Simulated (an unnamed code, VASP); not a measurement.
# One calculation of Ti4CuS8, two programs

```
Ti S Cu
1.0
     6.82000    0.00000    0.00000
    -3.41000    5.90629    0.00000
     0.00000    0.00000   14.90000
Ti S Cu
4 8 1
Direct
  0.00355 0.00320 0.16827
  0.00029 0.50156 0.15539
  0.49864 0.00321 0.16827
  0.49864 0.49829 0.16827
  0.33358 0.16825 0.26472
  0.16858 0.33324 0.07004
  0.33986 0.67139 0.26594
  0.16858 0.83826 0.07004
  0.83043 0.16196 0.26595
  0.66357 0.33325 0.07004
  0.83041 0.67141 0.26595
  0.66691 0.83491 0.07542
  0.00023 0.50159 0.33062
```

Alike in both runs: functional PBE; k mesh 3 × 3 × 1; occupations gaussian, width 0.05 eV; no spin polarisation.

The unnamed code relaxed the structure, and its values are those at the end. VASP's run is a single point on that final structure, the one shown.

```csv
,VASP,unnamed code
version,VASP 6.6.1,unnamed code
potentials or method,"VASP PAW PBE potentials, release 64 (Ti_sv, S, Cu), cutoff 520 eV","scalar-relativistic, plane waves, PAW"
valence electrons in the cell,107,115
```

|  | VASP | unnamed code | unnamed code less VASP |
| --- | --- | --- | --- |
| rms of the force components (eV/Å) | 0.007 | 0.004 | -0.0030 |

The functional is the same, so the differences come from potentials, cutoffs and numerics. VASP's potentials hold 107 valence electrons a cell and the unnamed code's 115, so a difference there can come from the potentials and not from the codes. The unnamed code's warnings: xc potential rough in thin density.

Run times:

|  | unnamed code | VASP |
| --- | --- | --- |
| wall time | 88 s | not given |
| run on | 2 threads | 1 core |
| processor | Arm Neoverse V1 | AMD EPYC 9R45 (Zen 5) |
| launch command | `dft run input.yaml --threads 2 --pin off --max-ram 5120MiB --backend cpu --events-out ev --progress --plain --runs-dir out` | `mpirun -np 1 vasp_std > vasp.out` |

Each time is that of a single run on a shared host, so it is rough. The unnamed code's time covers its whole relaxation, of 7 steps. The unnamed code was a development build.
